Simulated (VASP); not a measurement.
# AcSiOs (P-6m2) in VASP: notebook

The runs below take AcSiOs through single point, relaxation of shape and atoms at fixed volume, with PBEsol.

Everything below comes from runs of VASP 6.6.1. Logs are shortened: lines on timing, memory, paths and dates and some standing lists are left out, and cuts for length are marked.

## Step 1: The cell of the first run

Symmetry: P-6m2, No. 187, hexagonal system. The conventional cell has a = 4.135 Å, b = 4.135 Å, c = 4.604 Å, α = 90.00°, β = 90.00°, γ = 120.00°. Ac (site symmetry -6m2) has 6 Si at 3.32 Å and 6 Os at 3.32 Å and 6 Ac at 4.14 Å within 4.4 Å. Os (site symmetry -6m2) has 3 Si at 2.39 Å and 6 Ac at 3.32 Å within 3.4 Å. Within 3.4 Å of Si (site symmetry -6m2) lie 3 Os at 2.39 Å and 6 Ac at 3.32 Å.

## Step 2: Single point, PBEsol (22.73 Å³/atom)

Input file INCAR:

```
SYSTEM = AcSiOs
PREC = Accurate ; ENCUT = 520
EDIFF = 1E-6 ; ISMEAR = 0
SIGMA = 0.05 ; LREAL = .False.
LASPH = .True. ; NELM = 100
ALGO = Normal ; ISIF = 2
LWAVE = .False. ; LCHARG = .True.
GGA = PS ; LELF = .True.
LVHAR = .True. ; NBANDS = 18
```

Input file KPOINTS:

```
regular mesh
0
Gamma
  6 6 4
  0 0 0
```

Input file POSCAR:

```
AcSiOs
1.0
    4.1352662492      0.0000000000      0.0000000000
   -2.0676331246      3.5812456232      0.0000000000
    0.0000000000      0.0000000000      4.6042364929
Ac Os Si
1 1 1
Direct
    0.0000000000      0.0000000000      0.0000000000
    0.6666666667      0.3333333333      0.5000000000
    0.3333333333      0.6666666667      0.5000000000
```

Potentials or basis: VASP PAW PBE potentials, release 64 (Ac, Os, Si).

Command:

```console
> cat potpaw_PBE.64/Ac/POTCAR potpaw_PBE.64/Os/POTCAR potpaw_PBE.64/Si/POTCAR > POTCAR
> mpirun -np 1 vasp_std > vasp.out
```

OUTCAR:

```text
SYSTEM = AcSiOs
   PREC = Accurate
   ENCUT = 520
   EDIFF = 1E-6
   ISMEAR = 0
   LREAL = .False.
   LASPH = .True.
   NELM = 100
   ISIF = 2
   GGA = PS

 ion  position               nearest neighbor table
   1  0.000  0.000  0.000-   2 3.32   3 3.32   2 3.32   3 3.32   3 3.32   3 3.32   2 3.32   2 3.32
                             2 3.32   2 3.32   3 3.32   3 3.32
   2  0.667  0.333  0.500-   3 2.39   3 2.39   3 2.39   1 3.32   1 3.32   1 3.32   1 3.32   1 3.32
                             1 3.32
   3  0.333  0.667  0.500-   2 2.39   2 2.39   2 2.39   1 3.32   1 3.32   1 3.32   1 3.32   1 3.32
                             1 3.32

  LATTYP: Found a hexagonal cell.
 ALAT       =     4.1352662492
 C/A-ratio  =     1.1134075088

  Lattice vectors:

 A1 = (   4.1352662492,   0.0000000000,   0.0000000000)
 A2 = (  -2.0676331246,   3.5812456232,   0.0000000000)
 A3 = (   0.0000000000,   0.0000000000,   4.6042364929)

Analysis of symmetry for initial positions (statically):
=====================================================================
 Subroutine PRICEL returns:
 Original cell was already a primitive cell.

 Routine SETGRP: Setting up the symmetry group for a
 hexagonal supercell.

 Subroutine GETGRP returns: Found 12 space group operations
 (whereof 12 operations were pure point group operations)
 out of a pool of 24 trial point group operations.

The static configuration has the point symmetry D_3h.

Analysis of symmetry for dynamics (positions and initial velocities):
=====================================================================
 Subroutine PRICEL returns:
 Original cell was already a primitive cell.

 Routine SETGRP: Setting up the symmetry group for a
 hexagonal supercell.

 Subroutine GETGRP returns: Found 12 space group operations
 (whereof 12 operations were pure point group operations)
 out of a pool of 24 trial point group operations.

The dynamic configuration has the point symmetry D_3h.

 Subroutine INISYM returns: Found 12 space group operations
 (whereof 12 operations are pure point group operations),
 and found     1 'primitive' translations

----------------------------------------------------------------------------------------

                                     Primitive cell

  volume of cell :      68.1860

  direct lattice vectors                    reciprocal lattice vectors
     4.135266249  0.000000000  0.000000000     0.241822398  0.139616226  0.000000000
    -2.067633125  3.581245623  0.000000000     0.000000000  0.279232453  0.000000000
     0.000000000  0.000000000  4.604236493     0.000000000  0.000000000  0.217191276

  length of vectors
     4.135266249  4.135266249  4.604236493     0.279232453  0.279232453  0.217191276

  position of ions in fractional coordinates (direct lattice)
     0.000000000  0.000000000  0.000000000
     0.666666667  0.333333333  0.500000000
     0.333333333  0.666666667  0.500000000

  ion indices of the primitive-cell ions
   primitive index   ion index
                 1           1
                 2           2
                 3           3

----------------------------------------------------------------------------------------

 KPOINTS: regular mesh

Automatic generation of k-mesh.
 Grid dimensions read from file:
 generate k-points for:    6    6    4

 Generating k-lattice:

  Cartesian coordinates                     Fractional coordinates (reciprocal lattice)
     0.040303733  0.023269371  0.000000000     0.166666667 -0.000000000  0.000000000
     0.000000000  0.046538742  0.000000000     0.000000000  0.166666667  0.000000000
     0.000000000  0.000000000  0.054297819     0.000000000  0.000000000  0.250000000

  Length of vectors
     0.046538742  0.046538742  0.054297819

  Shift w.r.t. Gamma in fractional coordinates (k-lattice)
     0.000000000  0.000000000  0.000000000

 Subroutine IBZKPT returns following result:
 ===========================================

 Found     21 irreducible k-points:

 Following reciprocal coordinates:
            Coordinates               Weight
  0.000000  0.000000  0.000000      1.000000
  0.166667  0.000000  0.000000      6.000000
  0.333333  0.000000  0.000000      6.000000
  0.500000  0.000000  0.000000      3.000000
  0.166667  0.166667  0.000000      6.000000
  0.333333  0.166667  0.000000     12.000000
[... 13 lines left out ...]
  0.333333  0.166667  0.500000     12.000000
  0.333333  0.333333  0.500000      2.000000
   k-points           NKPTS =     21   k-points in BZ     NKDIM =     21   number of bands    NBANDS=     18
   number of dos      NEDOS =    301   number of ions     NIONS =      3
   total plane-waves  NPLWV =  36864
   dimension x,y,z NGX =    32 NGY =   32 NGZ =   36
   dimension x,y,z NGXF=    64 NGYF=   64 NGZF=   72
   ions per type =               1   1   1
   NGX,Y,Z   is equivalent  to a cutoff of  12.86, 12.86, 13.00 a.u.
   NGXF,Y,Z  is equivalent  to a cutoff of  25.73, 25.73, 26.00 a.u.
 SYSTEM =  AcSiOs
   PREC   = accura    normal or accurate (medium, high low for compatibility)
   ISTART =      0    job   : 0-new  1-cont  2-samecut
   ICHARG =      2    charge: 1-file 2-atom 10-const
   ISPIN  =      1    spin polarized calculation?
   LNONCOLLINEAR =      F non collinear calculations
   LSORBIT =      F    spin-orbit coupling
   LASPH  =      T    aspherical Exc in radial PAW
   ENCUT  =  520.0 eV  38.22 Ry    6.18 a.u.   7.69  7.69  8.56*2*pi/ulx,y,z
   NELM   =    100;   NELMIN=  2; NELMDL= -5     # of ELM steps
   EDIFF  = 0.1E-05   stopping-criterion for ELM
   LREAL  =      F    real-space projection
   EDIFFG = 0.1E-04   stopping-criterion for IOM
   NSW    =      0    number of steps for IOM
   IBRION =     -1    ionic relax: 0-MD 1-quasi-New 2-CG
   NFREE  =      0    steps in history (QN), initial steepest desc. (CG)
   ISIF   =      2    stress and relaxation
   ISYM   =      2    0-nonsym 1-usesym 2-fastsym
   POTIM  = 0.5000    time-step for ionic-motion
   TEBEG  =    0.0;   TEEND  =   0.0 temperature during run
   PSTRESS=    0.0 pullay stress
   NELECT =      23.0000    total number of electrons
   NUPDOWN=      -1.0000    fix difference up-down
   EMIN   =  10.00;   EMAX   =-10.00  energy-range for DOS
[... 5 lines left out ...]
     AMIX     =   0.40;   BMIX     =  1.00
     AMIX_MAG =   1.60;   BMIX_MAG =  1.00
  volume/ion in A,a.u.               =      22.73       153.38
  Fermi-wavevector in a.u.,A,eV,Ry     =   1.139600  2.153531 17.669720  1.298688
  Thomas-Fermi vector in A             =   2.276303
   LORBIT       =      0    0 simple, 1 ext, 2 COOP (PROOUT), +10 PAW based schemes
   GGA     = PS    functional components
   LHFCALC =     F    Hartree Fock is set to
   AEXX    =    0.0000 exact exchange contribution
   IVDW    =     0    specifies the selected vdW correction
   LEPSILON=     F    determine dielectric tensor
   LRPA    =     F    only Hartree local field effects (RPA)
 non-spin polarized calculation
 Gauss-broadening in eV      SIGMA  =   0.05
  energy-cutoff  :      520.00
  volume of cell :       68.19
 maximum number of plane-waves:      1854
 NGX is ok and might be reduce to    32
   NGX = 15   NGY = 15   NGZ = 17

 number of electron      22.9999997 magnetization

 Free energy of the ion-electron system (eV)
  ---------------------------------------------------
  ext. energy  EPLUGINS =         0.00000000
  ---------------------------------------------------
  free energy    TOTEN  =       -23.62093040 eV

  energy without entropy =      -23.61181439  energy(sigma->0) =      -23.61637240

 E-fermi :   7.5973     XC(G=0): -11.1248

 val. band max:        7.5507253135   @ k =   0.1667   0.0000   0.0000
 cond. band min:       7.5990500657   @ k =   0.1667   0.1667   0.2500
 fundamental gap:      0.0483247521
 Fermi energy:         7.5973168593

 k-point     1 :       0.0000    0.0000    0.0000
  band No.  band energies     occupation
      1     -27.1225      2.00000
      2      -7.0092      2.00000
      3      -6.6887      2.00000
      4      -6.6887      2.00000
      5      -2.1626      2.00000
      6       3.6425      2.00000
[... 10 lines left out ...]
     17      11.6054      0.00000
     18      12.3826      0.00000

 k-point     2 :       0.1667    0.0000    0.0000
  band No.  band energies     occupation
      1     -27.1113      2.00000
      2      -6.9796      2.00000
      3      -6.9704      2.00000
      4      -6.7376      2.00000
      5      -1.7004      2.00000
      6       3.2418      2.00000
[... 10 lines left out ...]
     17      12.0487      0.00000
     18      12.1513      0.00000

 k-point     3 :       0.3333    0.0000    0.0000
  band No.  band energies     occupation
      1     -27.0888      2.00000
      2      -7.4453      2.00000
      3      -6.9187      2.00000
      4      -6.8330      2.00000
      5      -0.7017      2.00000
      6       2.6450      2.00000
[... 10 lines left out ...]
     17      11.7939      0.00000
     18      12.2907      0.00000

 k-point     4 :       0.5000    0.0000    0.0000
  band No.  band energies     occupation
      1     -27.0775      2.00000
      2      -7.6528      2.00000
      3      -6.8873      2.00000
      4      -6.8795      2.00000
      5      -0.0976      2.00000
      6       2.4510      2.00000
[... 312 lines left out ...]
      4      -6.8448      2.00000
      5      -0.6207      2.00000
      6       3.4500      2.00000
[... 10 lines left out ...]
     17      11.9299      0.00000
     18      12.7066      0.00000

 k-point    20 :       0.3333    0.1667    0.5000
  band No.  band energies     occupation
      1     -27.0728      2.00000
      2      -7.4182      2.00000
      3      -7.1628      2.00000
      4      -6.9948      2.00000
      5      -0.5322      2.00000
      6       3.1319      2.00000
[... 10 lines left out ...]
     17      12.5670      0.00000
     18      13.0440      0.00000

 k-point    21 :       0.3333    0.3333    0.5000
  band No.  band energies     occupation
      1     -27.0676      2.00000
      2      -7.3245      2.00000
      3      -7.2296      2.00000
      4      -7.1129      2.00000
      5      -0.3416      2.00000
      6       2.5531      2.00000
[... 10 lines left out ...]
     17      12.7485      0.00000
     18      13.2792      0.00000

------------------------ aborting loop because EDIFF is reached ----------------------------------------

  FORCE on cell =-STRESS in cart. coord.  units (eV):
  Direction    XX          YY          ZZ          XY          YZ          ZX
  --------------------------------------------------------------------------------------
  -------------------------------------------------------------------------------------
  Total        0.1645020      0.1645020     -0.1861820      0.0000000      0.0000000     -0.0000000
  in kB        3.8653293      3.8653293     -4.3747485      0.0000000      0.0000000     -0.0000000
  external PRESSURE =       1.1186367 kB  Pullay stress =       0.0000000 kB

 VOLUME and BASIS-vectors are now :
 -----------------------------------------------------------------------------
  energy-cutoff  :      520.00
  volume of cell :       68.19
      direct lattice vectors                 reciprocal lattice vectors
     4.135266249  0.000000000  0.000000000     0.241822398  0.139616226  0.000000000
    -2.067633125  3.581245623  0.000000000     0.000000000  0.279232453  0.000000000
     0.000000000  0.000000000  4.604236493     0.000000000  0.000000000  0.217191276

 POSITION                                       TOTAL-FORCE (eV/Angst)
 -----------------------------------------------------------------------------------
      0.00000      0.00000      0.00000        -0.000000      0.000000      0.000000
      2.06763      1.19375      2.30212        -0.000000      0.000000      0.000000
     -0.00000      2.38750      2.30212         0.000000      0.000000      0.000000
 -----------------------------------------------------------------------------------
    total drift:                                0.000000     -0.000000      0.000000

  FREE ENERGIE OF THE ION-ELECTRON SYSTEM (eV)
  ---------------------------------------------------
  free  energy   TOTEN  =       -23.6209304018 eV

  energy  without entropy=      -23.6118143939  energy(sigma->0) =      -23.61637240
```

It took 26 s on 1 thread of AMD EPYC 7R13 (Zen 3), shared host; peak memory 0.18 GiB.

What came out:

```
Free energy            : -23.6209 eV
Pressure               : 0.1 GPa
Band gap on the k mesh : zero (an odd number of electrons rules out a gap without spin polarisation)
```

Stress tensor (GPa, compression positive):
```
 0.39  0.00  0.00
 0.00  0.39  0.00
 0.00  0.00 -0.44
```

Levels at points of the mesh, in eV from the Fermi level:
```tsv
k point	band 7	band 8	band 9	band 10	band 11	band 12	band 13	band 14	band 15	band 16
(0.00, 0.00, 0.00)	-3.95	-3.42	-1.71	-1.71	-0.52	0.53	1.24	1.24	3.72	3.72
(0.50, 0.00, 0.00)	-3.36	-2.55	-2.43	-2.20	-1.86	0.50	0.60	1.34	3.09	4.81
(0.00, 0.00, 0.50)	-4.20	-4.20	-2.02	-2.02	-1.15	2.05	2.52	2.52	3.30	3.30
(0.50, 0.00, 0.50)	-3.74	-2.49	-1.91	-1.46	-1.04	-0.87	-0.09	0.92	4.43	4.72
```

Caveat: the PAW data sets were made with another functional, which shifts forces and pressure a little; spin-orbit coupling is left out, which moves the levels of the heavy elements.

(Part 1 of 2 ends here.)

The gap in the log of VASP goes by the Fermi energy; the results here count the filled bands.